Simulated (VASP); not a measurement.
# Mg3SnO4 (P-4m2) in VASP: single point with PBE

Aim: the single point of Mg3SnO4 with PBE.

All numbers are computed with VASP 6.6.1; they aren't measurements. Logs are shortened: lines on timing, memory, paths and dates and some standing lists are left out, and cuts for length are marked.

### 1 The cell of the first run

It takes space group P-4m2 (No. 115, tetragonal). The conventional cell has a = 3.390 Å, b = 3.390 Å, c = 9.729 Å, α = 90.00°, β = 90.00°, γ = 90.00°. Within 2.7 Å of Mg (site symmetry 2mm) lie 4 O at 2.01 to 2.02 Å. Mg (site symmetry -4m2) has 4 O at 2.01 Å within 2.7 Å. Sn (site symmetry -4m2) has 4 O at 2.34 Å within 3.1 Å. Within 2.7 Å of O (site symmetry 2mm) lie 4 Mg at 2.01 Å. Within 2.7 Å of O (site symmetry 2mm) lie 2 Mg at 2.02 Å and 2 Sn at 2.34 Å.

The cell was generated, and may not be a known phase.

### 2 Single point, PBE

The input, INCAR:

```
PREC     = Accurate       # precision mode
ENCUT    = 600            # plane-wave cutoff, eV
EDIFF    = 1E-6           # SCF threshold, eV
ISMEAR   = 0              # smearing method
SIGMA    = 0.15           # smearing width, eV
LREAL    = False          # projectors in reciprocal space
LASPH    = True           # aspherical terms in the spheres
NELM     = 120            # most SCF steps
ALGO     = Normal         # electronic algorithm
ISIF     = 2              # what is computed and relaxed
LWAVE    = False          # write WAVECAR
LCHARG   = True           # write CHGCAR
GGA      = PE             # functional
LELF     = True           # ELF
LVHAR    = True         
NBANDS   = 32             # bands
GGA_COMPAT= False
```

The input, KPOINTS:

```
Automatic mesh
0
Gamma
  3 3 1
```

The input, POSCAR:

```
Mg3SnO4
1.0
    3.3895630670      0.0000000000      0.0000000000
    0.0000000000      3.3895630670      0.0000000000
    0.0000000000      0.0000000000      9.7291974046
Mg Sn O
3 1 4
Direct
    0.0000000000      0.0000000000      0.7217252056
    0.5000000000      0.5000000000      0.5000000000
    0.0000000000      0.0000000000      0.2782747944
    0.5000000000      0.5000000000      0.0000000000
    0.0000000000      0.5000000000      0.3893982378
    0.5000000000      0.0000000000      0.1660293785
    0.0000000000      0.5000000000      0.8339706215
    0.5000000000      0.0000000000      0.6106017622
```

Potentials or basis: VASP PAW PBE potentials, release 64 (Mg, Sn_d, O).

Started as:

```sh
cat potpaw_PBE.64/Mg/POTCAR potpaw_PBE.64/Sn_d/POTCAR potpaw_PBE.64/O/POTCAR > POTCAR
mpirun -np 1 vasp_std > vasp.out
```

OUTCAR:

```text
PREC = Accurate
   ENCUT = 600
   EDIFF = 1E-6
   ISMEAR = 0
   LREAL = False
   LASPH = True
   NELM = 120
   ISIF = 2
   GGA = PE

 ion  position               nearest neighbor table
   1  0.000  0.000  0.722-   8 2.01   8 2.01   7 2.02   7 2.02   2 3.22   2 3.22   2 3.22   2 3.22
                             4 3.62   4 3.62   4 3.62   4 3.62
   2  0.500  0.500  0.500-   5 2.01   8 2.01   8 2.01   5 2.01   1 3.22   3 3.22   1 3.22   1 3.22
                             3 3.22   3 3.22   1 3.22   3 3.22
   3  0.000  0.000  0.278-   5 2.01   5 2.01   6 2.02   6 2.02   2 3.22   2 3.22   2 3.22   2 3.22
                             4 3.62   4 3.62   4 3.62   4 3.62
   4  0.500  0.500  0.000-   6 2.34   7 2.34   6 2.34   7 2.34   1 3.62   3 3.62   1 3.62   1 3.62
                             3 3.62   3 3.62   1 3.62   3 3.62
   5  0.000  0.500  0.389-   2 2.01   2 2.01   3 2.01   3 2.01
   6  0.500  0.000  0.166-   3 2.02   3 2.02   4 2.34   4 2.34
   7  0.000  0.500  0.834-   1 2.02   1 2.02   4 2.34   4 2.34
   8  0.500  0.000  0.611-   2 2.01   2 2.01   1 2.01   1 2.01

  LATTYP: Found a simple tetragonal cell.
 ALAT       =     3.3895630670
 C/A-ratio  =     2.8703396905

  Lattice vectors:

 A1 = (   3.3895630670,   0.0000000000,   0.0000000000)
 A2 = (   0.0000000000,   3.3895630670,   0.0000000000)
 A3 = (   0.0000000000,   0.0000000000,   9.7291974046)

Analysis of symmetry for initial positions (statically):
=====================================================================
 Subroutine PRICEL returns:
 Original cell was already a primitive cell.

 Routine SETGRP: Setting up the symmetry group for a
 simple tetragonal supercell.

 Subroutine GETGRP returns: Found  8 space group operations
 (whereof  8 operations were pure point group operations)
 out of a pool of 16 trial point group operations.

The static configuration has the point symmetry D_2d.

Analysis of symmetry for dynamics (positions and initial velocities):
=====================================================================
 Subroutine PRICEL returns:
 Original cell was already a primitive cell.

 Routine SETGRP: Setting up the symmetry group for a
 simple tetragonal supercell.

 Subroutine GETGRP returns: Found  8 space group operations
 (whereof  8 operations were pure point group operations)
 out of a pool of 16 trial point group operations.

The dynamic configuration has the point symmetry D_2d.

[... 93 lines left out ...]
   NFREE  =      0    steps in history (QN), initial steepest desc. (CG)
   ISIF   =      2    stress and relaxation
   ISYM   =      2    0-nonsym 1-usesym 2-fastsym
   POTIM  = 0.5000    time-step for ionic-motion
   TEBEG  =    0.0;   TEEND  =   0.0 temperature during run
   PSTRESS=    0.0 pullay stress
   NELECT =      44.0000    total number of electrons
   NUPDOWN=      -1.0000    fix difference up-down
   EMIN   =  10.00;   EMAX   =-10.00  energy-range for DOS
   EFERMI =   0.00;   METHOD = LEGACY
   ISMEAR =     0;   SIGMA  =   0.15  broadening in eV -4-tet -1-fermi 0-gaus
   EFERMI_NEDOS =   21; number of points for ismear=-14 and -15
   IALGO  =     38    algorithm
   IMIX   =      4    mixing-type and parameters
     AMIX     =   0.40;   BMIX     =  1.00
     AMIX_MAG =   1.60;   BMIX_MAG =  1.00
  volume/ion in A,a.u.               =      13.97        94.29
  Fermi-wavevector in a.u.,A,eV,Ry     =   1.199787  2.267269 19.585443  1.439489
  Thomas-Fermi vector in A             =   2.335641
   LORBIT       =      0    0 simple, 1 ext, 2 COOP (PROOUT), +10 PAW based schemes
   GGA     = PE    functional components
   LHFCALC =     F    Hartree Fock is set to
   AEXX    =    0.0000 exact exchange contribution
   IVDW    =     0    specifies the selected vdW correction
   LEPSILON=     F    determine dielectric tensor
   LRPA    =     F    only Hartree local field effects (RPA)
 non-spin polarized calculation
 Gauss-broadening in eV      SIGMA  =   0.15
  energy-cutoff  :      600.00
  volume of cell :      111.78
 maximum number of plane-waves:      3743
 NGX is ok and might be reduce to    28

 number of electron      43.9999998 magnetization

 Free energy of the ion-electron system (eV)
  ---------------------------------------------------
  ext. energy  EPLUGINS =         0.00000000
  ---------------------------------------------------
  free energy    TOTEN  =       -45.24752397 eV

  energy without entropy =      -45.24752397  energy(sigma->0) =      -45.24752397

 E-fermi :   4.6975     XC(G=0):  -9.6983

 val. band max:        3.9109838647   @ k =   0.3333   0.3333   0.0000
 cond. band min:       5.3840949365   @ k =   0.0000   0.0000   0.0000
 fundamental gap:      1.4731110719
 Fermi energy:         4.6974792882

 k-point     1 :       0.0000    0.0000    0.0000
  band No.  band energies     occupation
      1     -17.6113      2.00000
      2     -17.4001      2.00000
      3     -17.3930      2.00000
      4     -17.3578      2.00000
      5     -17.3578      2.00000
      6     -14.1636      2.00000
[... 94 lines left out ...]
     31      12.6962      0.00000
     32      13.3210      0.00000

------------------------ aborting loop because EDIFF is reached ----------------------------------------

  FORCE on cell =-STRESS in cart. coord.  units (eV):
  Direction    XX          YY          ZZ          XY          YZ          ZX
  --------------------------------------------------------------------------------------
  -------------------------------------------------------------------------------------
  Total       -0.5751802     -0.5751802     -0.4787088      0.0000000     -0.0000000      0.0000000
  in kB       -8.2442291     -8.2442291     -6.8614765      0.0000000     -0.0000000      0.0000000
  external PRESSURE =      -7.7833116 kB  Pullay stress =       0.0000000 kB

 VOLUME and BASIS-vectors are now :
 -----------------------------------------------------------------------------
  energy-cutoff  :      600.00
  volume of cell :      111.78
      direct lattice vectors                 reciprocal lattice vectors
     3.389563067  0.000000000  0.000000000     0.295023276  0.000000000  0.000000000
     0.000000000  3.389563067  0.000000000     0.000000000  0.295023276  0.000000000
     0.000000000  0.000000000  9.729197405     0.000000000  0.000000000  0.102783401

 POSITION                                       TOTAL-FORCE (eV/Angst)
 -----------------------------------------------------------------------------------
      0.00000      0.00000      7.02181        -0.000000     -0.000000     -0.014955
      1.69478      1.69478      4.86460        -0.000000     -0.000000      0.000000
      0.00000      0.00000      2.70739        -0.000000     -0.000000      0.014955
      1.69478      1.69478      0.00000        -0.000000      0.000000      0.000000
      0.00000      1.69478      3.78853        -0.000000     -0.000000     -0.046115
      1.69478      0.00000      1.61533         0.000000     -0.000000      0.029528
      0.00000      1.69478      8.11386        -0.000000     -0.000000     -0.029528
      1.69478      0.00000      5.94067        -0.000000     -0.000000      0.046115
 -----------------------------------------------------------------------------------
    total drift:                                0.000000      0.000000     -0.000000

  FREE ENERGIE OF THE ION-ELECTRON SYSTEM (eV)
  ---------------------------------------------------
  free  energy   TOTEN  =       -45.2475239735 eV

  energy  without entropy=      -45.2475239735  energy(sigma->0) =      -45.24752397
```

Run time: 24 s. Hardware: 1 thread of Intel Xeon (Emerald Rapids), shared host; peak memory 0.24 GiB.

What came out:

```yaml
Free_energy: -45.2475 eV
Pressure: -0.8 GPa
Largest_force: 0.046 eV/Å
Band_gap_on_the_k_mesh: 1.47 eV (least direct gap 1.93 eV)
```

Forces in eV/Å, atoms in the order of the input:
```
Mg   0.000  0.000 -0.015
Mg   0.000  0.000  0.000
Mg   0.000  0.000  0.015
Sn   0.000  0.000  0.000
O    0.000  0.000 -0.046
O    0.000  0.000  0.030
O    0.000  0.000 -0.030
O    0.000  0.000  0.046
```

Stress tensor (GPa, compression positive):
```
-0.82  0.00  0.00
 0.00 -0.82  0.00
 0.00  0.00 -0.69
```

Caveat: the k points lie up to 0.65 Å⁻¹ apart; spin-orbit coupling is left out, which moves the levels of the heavy elements. A k mesh can miss the band edges.
